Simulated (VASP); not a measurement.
# BeZn16Si16P32 (a cell with a defect) in VASP: single point with PBEsol

Aim: the single point of BeZn16Si16P32 (a cell with a defect) with PBEsol.

All numbers are computed with VASP 6.6.1; they aren't measurements. Logs are shortened: lines on timing, memory, paths and dates and some standing lists are left out, and cuts for length are marked.

### 1 The cell of the first run

The cell holds a defect, 65 atoms: a = 10.705 Å, b = 10.705 Å, c = 10.445 Å, α = 90.00°, β = 90.00°, γ = 90.00°.

### 2 Single point, PBEsol

INCAR reads:

```
SYSTEM = BeZn16Si16P32
PREC     = Accurate       ! precision mode
ENCUT    = 520            ! plane-wave cutoff, eV
EDIFF    = 1E-6           ! SCF threshold, eV
ISMEAR   = -1             ! smearing method
SIGMA    = 0.05           ! smearing width, eV
LREAL    = Auto         
LASPH    = .TRUE.         ! aspherical terms in the spheres
NELM     = 120            ! most SCF steps
ALGO     = Normal         ! electronic algorithm
ISIF     = 2              ! what is computed and relaxed
LWAVE    = .FALSE.        ! write WAVECAR
LCHARG   = .FALSE.        ! write CHGCAR
GGA      = PS             ! functional
NBANDS   = 247            ! bands
NELECT   = 416.0        
ISYM     = 0            
GGA_COMPAT= .FALSE.
```

KPOINTS reads:

```
Automatic mesh
0
Gamma
  1 1 1
  0.25 0.25 0.25
```

POSCAR reads:

```
BeZn16Si16P32
1.0
   10.7046290000     -0.0000520000     -0.0000140000
   -0.0000520000     10.7046290000     -0.0000140000
   -0.0000130000     -0.0000130000     10.4451820000
Zn Si Be P
16 16 1 32
Direct
    0.0007750000      0.9994110000      0.0014540000
    0.0007330000      0.4983040000      0.9981050000
    0.5008450000      0.9977800000      0.0032180000
    0.5018260000      0.4997370000      0.0016910000
    0.0006660000      0.2517330000      0.2534610000
    0.0016470000      0.7478660000      0.2492960000
    0.4990430000      0.2428780000      0.2526930000
    0.4974380000      0.7511290000      0.2483810000
    0.2506230000      0.9946720000      0.7488580000
    0.2556480000      0.4996660000      0.7506590000
    0.7530940000      0.9965000000      0.7526700000
    0.7628560000      0.5043630000      0.7538480000
    0.2542470000      0.2486270000      0.4982830000
    0.2431320000      0.7543120000      0.4994730000
    0.7477830000      0.2435950000      0.5057980000
    0.7555910000      0.7498850000      0.4974290000
    0.9994860000      0.0024800000      0.5018950000
    0.0059080000      0.4991780000      0.4985980000
    0.5005010000      0.9941840000      0.4986840000
    0.2486270000      0.9995470000      0.2490550000
    0.2515980000      0.5037530000      0.2468690000
    0.7493490000      0.9997240000      0.2496320000
    0.7534890000      0.5014050000      0.2513120000
    0.2495320000      0.2489980000      0.0035880000
    0.2497970000      0.7498460000      0.0005110000
    0.7536920000      0.2498700000      0.9995010000
    0.7490550000      0.7514430000      0.0036580000
    0.0042760000      0.2472440000      0.7515890000
    0.0025950000      0.7501820000      0.7494740000
    0.4926960000      0.2393830000      0.7589650000
    0.5005140000      0.7467020000      0.7548460000
    0.6062200000      0.4098910000      0.5983570000
    0.4861740000      0.5264720000      0.4734840000
    0.1294400000      0.1255310000      0.1275880000
    0.1302850000      0.6233730000      0.1214410000
    0.6330290000      0.1256940000      0.1240290000
    0.6321910000      0.6239860000      0.1272590000
    0.1215170000      0.1243310000      0.6251010000
    0.1206410000      0.6228020000      0.6264730000
    0.6135270000      0.1178830000      0.6307040000
    0.6097020000      0.6250920000      0.6107770000
    0.3713620000      0.3732800000      0.1265630000
    0.3665160000      0.8752380000      0.1239790000
    0.8694670000      0.3745920000      0.1253550000
    0.8692800000      0.8744540000      0.1268020000
    0.3748360000      0.1126370000      0.3761010000
    0.3648650000      0.6283940000      0.3692330000
    0.8723690000      0.1195450000      0.3755850000
    0.8785780000      0.6158760000      0.3760620000
    0.1305410000      0.3821920000      0.3741420000
    0.1199420000      0.8851770000      0.3732940000
    0.6111110000      0.3933080000      0.3742720000
    0.6261620000      0.8789840000      0.3734350000
    0.1287030000      0.3674870000      0.8735300000
    0.1247890000      0.8670140000      0.8753930000
    0.6240250000      0.3647780000      0.8707900000
    0.6251240000      0.8666540000      0.8757680000
    0.3943130000      0.3728410000      0.6249880000
    0.3844860000      0.8687300000      0.6248040000
    0.8877420000      0.3731200000      0.6241870000
    0.8837380000      0.8740210000      0.6252040000
    0.3695970000      0.1242010000      0.8815680000
    0.3760040000      0.6298770000      0.8780110000
    0.8770310000      0.1307470000      0.8748200000
    0.8768430000      0.6366720000      0.8788710000
```

Potentials or basis: VASP PAW PBE potentials, release 64 (Zn, Si, Be, P).

The run is started by

```bash
cat potpaw_PBE.64/Zn/POTCAR potpaw_PBE.64/Si/POTCAR potpaw_PBE.64/Be/POTCAR potpaw_PBE.64/P/POTCAR > POTCAR
mpirun -np 1 vasp_std > vasp.out
```

OUTCAR:

```text
SYSTEM = BeZn16Si16P32
   PREC = Accurate
   ENCUT = 520
   EDIFF = 1E-6
   ISMEAR = -1
   LREAL = Auto
   LASPH = .TRUE.
   NELM = 120
   ISIF = 2
   GGA = PS
   NELECT = 416.0
   ISYM = 0

 ion  position               nearest neighbor table
   1  0.001  0.999  0.001-  34 2.34  64 2.34  45 2.34  55 2.35
   2  0.001  0.498  0.998-  35 2.32  44 2.34  65 2.35  54 2.35
   3  0.501  0.998  0.003-  43 2.32  62 2.33  36 2.34  57 2.35
   4  0.502  0.500  0.002-  63 2.33  37 2.33  42 2.34  56 2.38
   5  0.001  0.252  0.253-  34 2.34  50 2.34  44 2.34  48 2.35
   6  0.002  0.748  0.249-  51 2.33  35 2.34  45 2.34  49 2.34
   7  0.499  0.243  0.253-  46 2.32  36 2.33  42 2.36  52 2.38
   8  0.497  0.751  0.248-  47 2.31  43 2.33  53 2.34  37 2.35
   9  0.251  0.995  0.749-  55 2.33  62 2.34  38 2.35  59 2.36
  10  0.256  0.500  0.751-  63 2.32  54 2.34  39 2.35  58 2.40
  11  0.753  0.996  0.753-  61 2.33  64 2.34  57 2.34  40 2.35
  12  0.763  0.504  0.754-  65 2.28  60 2.37  56 2.44  32 2.54  41 2.57
  13  0.254  0.249  0.498-  46 2.33  50 2.34  38 2.35  58 2.40
  14  0.243  0.754  0.499-  47 2.32  51 2.33  39 2.34  59 2.35
  15  0.748  0.244  0.506-  48 2.32  40 2.36  60 2.39  32 2.53  52 2.57
  16  0.756  0.750  0.497-  49 2.32  61 2.33  53 2.35  41 2.37
  17  0.999  0.002  0.502-  51 2.25  38 2.25  61 2.25  48 2.27
  18  0.006  0.499  0.499-  50 2.24  39 2.25  49 2.25  60 2.27
  19  0.501  0.994  0.499-  53 2.25  46 2.25  59 2.25  40 2.26
  20  0.249  1.000  0.249-  46 2.25  34 2.25  43 2.25  51 2.25
  21  0.252  0.504  0.247-  47 2.21  35 2.25  50 2.27  42 2.27
  22  0.749  1.000  0.250-  53 2.25  36 2.26  45 2.26  48 2.26
  23  0.753  0.501  0.251-  49 2.23  37 2.26  44 2.26  52 2.30
  24  0.250  0.249  0.004-  62 2.25  34 2.25  42 2.26  54 2.26
  25  0.250  0.750  0.001-  43 2.24  35 2.25  55 2.25  63 2.26
  26  0.754  0.250  1.000-  44 2.25  64 2.25  36 2.26  56 2.29
  27  0.749  0.751  0.004-  45 2.25  57 2.25  65 2.25  37 2.26
  28  0.004  0.247  0.752-  38 2.25  54 2.25  64 2.25  60 2.27
  29  0.003  0.750  0.749-  55 2.24  61 2.25  39 2.26  65 2.26
  30  0.493  0.239  0.759-  62 2.21  58 2.26  56 2.27  40 2.27  32 2.76
  31  0.501  0.747  0.755-  63 2.24  57 2.24  59 2.26  41 2.31
  32  0.606  0.410  0.598-  33 2.22  41 2.31  58 2.32  52 2.35  15 2.53  12 2.54  30 2.76  56 2.89
                            60 3.05
  33  0.486  0.526  0.473-  47 2.02  52 2.21  32 2.22  41 2.22  58 2.49
  34  0.129  0.126  0.128-  20 2.25  24 2.25   5 2.34   1 2.34
  35  0.130  0.623  0.121-  21 2.25  25 2.25   2 2.32   6 2.34
  36  0.633  0.126  0.124-  22 2.26  26 2.26   7 2.33   3 2.34
  37  0.632  0.624  0.127-  23 2.26  27 2.26   4 2.33   8 2.35
  38  0.122  0.124  0.625-  28 2.25  17 2.25   9 2.35  13 2.35
  39  0.121  0.623  0.626-  18 2.25  29 2.26  14 2.34  10 2.35
  40  0.614  0.118  0.631-  19 2.26  30 2.27  11 2.35  15 2.36
  41  0.610  0.625  0.611-  33 2.22  32 2.31  31 2.31  16 2.37  12 2.57
  42  0.371  0.373  0.127-  24 2.26  21 2.27   4 2.34   7 2.36
  43  0.367  0.875  0.124-  25 2.24  20 2.25   3 2.32   8 2.33
  44  0.869  0.375  0.125-  26 2.25  23 2.26   5 2.34   2 2.34
  45  0.869  0.874  0.127-  27 2.25  22 2.26   6 2.34   1 2.34
  46  0.375  0.113  0.376-  20 2.25  19 2.25   7 2.32  13 2.33
  47  0.365  0.628  0.369-  33 2.02  21 2.21   8 2.31  14 2.32
  48  0.872  0.120  0.376-  22 2.26  17 2.27  15 2.32   5 2.35
  49  0.879  0.616  0.376-  23 2.23  18 2.25  16 2.32   6 2.34
  50  0.131  0.382  0.374-  18 2.24  21 2.27   5 2.34  13 2.34
  51  0.120  0.885  0.373-  17 2.25  20 2.25  14 2.33   6 2.33
  52  0.611  0.393  0.374-  33 2.21  23 2.30  32 2.35   7 2.38  15 2.57
  53  0.626  0.879  0.373-  19 2.25  22 2.25   8 2.34  16 2.35
  54  0.129  0.367  0.874-  28 2.25  24 2.26  10 2.34   2 2.35
  55  0.125  0.867  0.875-  29 2.24  25 2.25   9 2.33   1 2.35
  56  0.624  0.365  0.871-  30 2.27  26 2.29   4 2.38  12 2.44  32 2.89
  57  0.625  0.867  0.876-  31 2.24  27 2.25  11 2.34   3 2.35
  58  0.394  0.373  0.625-  30 2.26  32 2.32  13 2.40  10 2.40  33 2.49
  59  0.384  0.869  0.625-  19 2.25  31 2.26  14 2.35   9 2.36
  60  0.888  0.373  0.624-  18 2.27  28 2.27  12 2.37  15 2.39  32 3.05
  61  0.884  0.874  0.625-  29 2.25  17 2.25  16 2.33  11 2.33
  62  0.370  0.124  0.882-  30 2.21  24 2.25   3 2.33   9 2.34
  63  0.376  0.630  0.878-  31 2.24  25 2.26  10 2.32   4 2.33
  64  0.877  0.131  0.875-  26 2.25  28 2.25  11 2.34   1 2.34
[... 179 lines left out ...]

 Following reciprocal coordinates:
            Coordinates               Weight
  0.250000  0.250000  0.250000      2.000000
 -0.250000  0.250000  0.250000      2.000000
 -0.250000 -0.250000  0.250000      2.000000
  0.250000 -0.250000  0.250000      2.000000
   k-points           NKPTS =      4   k-points in BZ     NKDIM =      4   number of bands    NBANDS=    247
   number of dos      NEDOS =    301   number of ions     NIONS =     65
   total plane-waves  NPLWV = 512000
   dimension x,y,z NGX =    80 NGY =   80 NGZ =   80
   dimension x,y,z NGXF=   160 NGYF=  160 NGZF=  160
   ions per type =              16  16   1  32
   NGX,Y,Z   is equivalent  to a cutoff of  12.42, 12.42, 12.73 a.u.
   NGXF,Y,Z  is equivalent  to a cutoff of  24.85, 24.85, 25.47 a.u.
 SYSTEM =  BeZn16Si16P32
   PREC   = accura    normal or accurate (medium, high low for compatibility)
   ISTART =      0    job   : 0-new  1-cont  2-samecut
   ICHARG =      2    charge: 1-file 2-atom 10-const
   ISPIN  =      1    spin polarized calculation?
   LNONCOLLINEAR =      F non collinear calculations
   LSORBIT =      F    spin-orbit coupling
   LASPH  =      T    aspherical Exc in radial PAW
   ENCUT  =  520.0 eV  38.22 Ry    6.18 a.u.  19.90 19.90 19.42*2*pi/ulx,y,z
   NELM   =    120;   NELMIN=  2; NELMDL= -5     # of ELM steps
   EDIFF  = 0.1E-05   stopping-criterion for ELM
   LREAL  =      T    real-space projection
   EDIFFG = 0.1E-04   stopping-criterion for IOM
   NSW    =      0    number of steps for IOM
   IBRION =     -1    ionic relax: 0-MD 1-quasi-New 2-CG
   NFREE  =      0    steps in history (QN), initial steepest desc. (CG)
   ISIF   =      2    stress and relaxation
   ISYM   =      0    0-nonsym 1-usesym 2-fastsym
   POTIM  = 0.5000    time-step for ionic-motion
   TEBEG  =    0.0;   TEEND  =   0.0 temperature during run
   PSTRESS=    0.0 pullay stress
   NELECT =     416.0000    total number of electrons
   NUPDOWN=      -1.0000    fix difference up-down
   EMIN   =  10.00;   EMAX   =-10.00  energy-range for DOS
   EFERMI =   0.00;   METHOD = LEGACY
   ISMEAR =    -1;   SIGMA  =   0.05  broadening in eV -4-tet -1-fermi 0-gaus
   EFERMI_NEDOS =   21; number of points for ismear=-14 and -15
   IALGO  =     38    algorithm
   IMIX   =      4    mixing-type and parameters
     AMIX     =   0.40;   BMIX     =  1.00
     AMIX_MAG =   1.60;   BMIX_MAG =  1.00
  volume/ion in A,a.u.               =      18.41       124.26
  Fermi-wavevector in a.u.,A,eV,Ry     =   1.151029  2.175129 18.025914  1.324867
  Thomas-Fermi vector in A             =   2.287689
   LORBIT       =      0    0 simple, 1 ext, 2 COOP (PROOUT), +10 PAW based schemes
   GGA     = PS    functional components
   LHFCALC =     F    Hartree Fock is set to
   AEXX    =    0.0000 exact exchange contribution
   IVDW    =     0    specifies the selected vdW correction
   LEPSILON=     F    determine dielectric tensor
   LRPA    =     F    only Hartree local field effects (RPA)
 non-spin polarized calculation
  energy-cutoff  :      520.00
  volume of cell :     1196.90
 maximum number of plane-waves:     32232
   NGX = 39   NGY = 39   NGZ = 39

 number of electron     416.0000110 magnetization

 Free energy of the ion-electron system (eV)
  ---------------------------------------------------
  ext. energy  EPLUGINS =         0.00000000
  ---------------------------------------------------
  free energy    TOTEN  =      -333.26700253 eV

  energy without entropy =     -333.23656075  energy(sigma->0) =     -333.25178164

 E-fermi :   4.6995     XC(G=0): -10.0308

 val. band max:        4.5472570006   @ k =  -0.2500   0.2500   0.2500
 cond. band min:       4.8301231501   @ k =  -0.2500   0.2500   0.2500
 fundamental gap:      0.2828661496
 Fermi energy:         4.6994597252

 k-point     1 :       0.2500    0.2500    0.2500
  band No.  band energies     occupation
      1      -8.4429      2.00000
      2      -7.9977      2.00000
      3      -7.7714      2.00000
      4      -7.7296      2.00000
      5      -7.5557      2.00000
      6      -7.4548      2.00000
[... 881 lines left out ...]
    219       7.0779      0.00000
    220       7.1505      0.00000
 [bands above 220 left out]

------------------------ aborting loop because EDIFF is reached ----------------------------------------

  FORCE on cell =-STRESS in cart. coord.  units (eV):
  Direction    XX          YY          ZZ          XY          YZ          ZX
  --------------------------------------------------------------------------------------
  -------------------------------------------------------------------------------------
  Total      -15.8967613    -13.5605729    -14.5153120      0.7580938     -2.0779929      2.0007582
  in kB      -21.2794296    -18.1522042    -19.4302195      1.0147856     -2.7816045      2.6782181
  external PRESSURE =     -19.6206178 kB  Pullay stress =       0.0000000 kB

 VOLUME and BASIS-vectors are now :
 -----------------------------------------------------------------------------
  energy-cutoff  :      520.00
  volume of cell :     1196.90
      direct lattice vectors                 reciprocal lattice vectors
    10.704629000 -0.000052000 -0.000014000     0.093417530  0.000000454  0.000000116
    -0.000052000 10.704629000 -0.000014000     0.000000454  0.093417530  0.000000116
    -0.000013000 -0.000013000 10.445182000     0.000000125  0.000000125  0.095737920

 POSITION                                       TOTAL-FORCE (eV/Angst)
 -----------------------------------------------------------------------------------
      0.00824     10.69832      0.01517         0.004826     -0.022470     -0.019318
      0.00781      5.33415     10.42538         0.002797     -0.034200     -0.036641
      5.36131     10.68084      0.03359         0.023008     -0.009317     -0.044777
      5.37184      5.34947      0.01765         0.000397     -0.038389     -0.026754
      0.00711      2.69471      2.64744        -0.014815     -0.003166     -0.009705
      0.01759      8.00562      2.60393        -0.017258      0.004404     -0.025428
[... 57 lines left out ...]
      9.38827      1.39954      9.13764         0.004377      0.039770      0.029272
      9.38623      6.81528      9.17995         0.026294     -0.042458     -0.040708
 -----------------------------------------------------------------------------------
    total drift:                                0.010216     -0.005133      0.001776

  FREE ENERGIE OF THE ION-ELECTRON SYSTEM (eV)
  ---------------------------------------------------
  free  energy   TOTEN  =      -333.2670025308 eV

  energy  without entropy=     -333.2365607534  energy(sigma->0) =     -333.25178164
```

Wall time 66 min (1 thread of Intel Xeon 8259CL, shared host); peak memory 1.5 GiB.

What came out:

```yaml
Free_energy: -333.2670 eV
Largest_force: 0.244 eV/Å
```

Forces in eV/Å, atoms in the order of the input:
```
Zn   0.005 -0.022 -0.019
Zn   0.003 -0.034 -0.037
Zn   0.023 -0.009 -0.045
Zn   0.000 -0.038 -0.027
Zn  -0.015 -0.003 -0.010
Zn  -0.017  0.004 -0.025
Zn  -0.049 -0.007 -0.039
Zn   0.009 -0.018 -0.044
Zn  -0.013  0.001 -0.019
Zn   0.007 -0.014 -0.052
Zn   0.000  0.014 -0.037
Zn  -0.065 -0.030 -0.067
Zn   0.001  0.005 -0.041
Zn   0.014 -0.032 -0.042
Zn   0.098 -0.046 -0.109
Zn  -0.002 -0.039 -0.012
Si  -0.055 -0.045 -0.107
Si  -0.060 -0.030  0.011
Si  -0.079 -0.025  0.027
Si  -0.053 -0.086 -0.005
Si  -0.034 -0.078 -0.001
Si   0.028 -0.049 -0.017
Si  -0.043 -0.136 -0.022
Si  -0.050  0.007  0.010
Si  -0.063 -0.067 -0.036
Si  -0.065 -0.044 -0.013
Si  -0.070 -0.034  0.009
Si  -0.027 -0.028  0.026
Si  -0.022 -0.105 -0.063
Si  -0.020 -0.106  0.005
Si  -0.053 -0.101 -0.052
Si  -0.029 -0.030 -0.039
Be  -0.043 -0.020 -0.046
P    0.068  0.024 -0.019
P    0.015  0.045 -0.026
P    0.036  0.009  0.006
P    0.029  0.036 -0.004
P    0.034  0.062  0.011
P   -0.025  0.058  0.013
P    0.036  0.076  0.061
P    0.023  0.225  0.091
P   -0.034  0.043  0.029
P   -0.019  0.067  0.039
P   -0.009  0.074  0.050
P   -0.005  0.074  0.006
P    0.067  0.027  0.044
P   -0.056 -0.057 -0.024
P    0.036  0.029  0.042
P    0.061  0.020  0.025
P    0.032  0.022  0.025
P    0.050  0.040  0.069
P    0.172  0.060  0.117
P    0.004  0.035  0.026
P    0.037 -0.036  0.033
P    0.027  0.000  0.050
P    0.016 -0.049  0.141
P    0.030  0.013  0.066
P   -0.015  0.123  0.021
P    0.040  0.072  0.002
P    0.020  0.012 -0.015
P    0.029  0.059  0.017
P    0.010  0.026  0.026
P    0.002  0.060  0.030
P    0.004  0.040  0.029
P    0.026 -0.042 -0.041
```

Levels at points of the mesh, in eV from the Fermi level:
| k point | band 204 | band 205 | band 206 | band 207 | band 208 | band 209 | band 210 | band 211 | band 212 | band 213 |
| --- | --- | --- | --- | --- | --- | --- | --- | --- | --- | --- |
| (0.25, 0.25, 0.25) | -0.55 | -0.46 | -0.40 | -0.37 | -0.16 | 0.19 | 1.53 | 1.62 | 1.74 | 1.86 |

Caveat: the cell carries a net charge on a neutralising background, which shifts energy and pressure; the cell is charged against a uniform background, so pressure and absolute levels hang on convention; the PAW data sets were made with another functional, which shifts forces and pressure a little.
